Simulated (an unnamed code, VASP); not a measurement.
# Hf3N2: VASP beside the unnamed code

```
Hf N
1.0
     1.60457    0.92640    7.78629
    -1.60457    0.92640    7.78629
     0.00000   -1.85280    7.78629
Hf N
3 2
Direct
  0.77943 0.77943 0.77943
  0.22057 0.22057 0.22057
  0.00000 0.00000 0.00000
  0.61169 0.61169 0.61169
  0.38831 0.38831 0.38831
```

Alike in both runs: functional r2SCAN; k mesh 3 × 3 × 3; occupations gaussian, width 0.1 eV; no spin polarisation.

The unnamed code relaxed the structure, and its values are those at the end. VASP's run is a single point on that final structure, the one shown.

|  | VASP | unnamed code |
| --- | --- | --- |
| version | VASP 6.6.1 | unnamed code |
| potentials or method | VASP PAW PBE potentials, release 64 (Hf_pv, N) | scalar-relativistic, plane waves, PAW |
| plane-wave cutoff (eV) | 520 | 500 |
| valence electrons in the cell | 40 | 88 |

VASP gave:

```
gap on the k mesh at the Fermi level (eV) : none
pressure (GPa)                            : -1.9
rms of the force components (eV/Å)        : 0.029
```

Question: Estimate the unnamed code's values.

Answer: gap on the k mesh at the Fermi level (eV): none; pressure (GPa): 0.0; rms of the force components (eV/Å): 0.002.

VASP's potentials were made for PBE, not for r2SCAN. A gap of «none» marks a metal or a gap that the smearing closes. With one functional, cell and mesh, what is left measures potentials, basis and numerics. VASP's potentials hold 40 valence electrons a cell and the unnamed code's 88, so a difference there can come from the potentials and not from the codes.

The k mesh is coarse, so the values compare programs but aren't converged. Spin-orbit coupling is off throughout.

Time and hardware:

- unnamed code: 41 s of wall time on 1 thread of an Intel Xeon at 2.5 GHz (Skylake/Cascade Lake), started by `dft run input.yaml --threads 1 --pin off --max-ram 2560MiB --backend cpu --events-out ev --progress --plain --runs-dir out`.

Each run was timed once on a shared host, so it is rough. The unnamed code's time covers its whole relaxation, of 5 steps. The unnamed code was a development build.
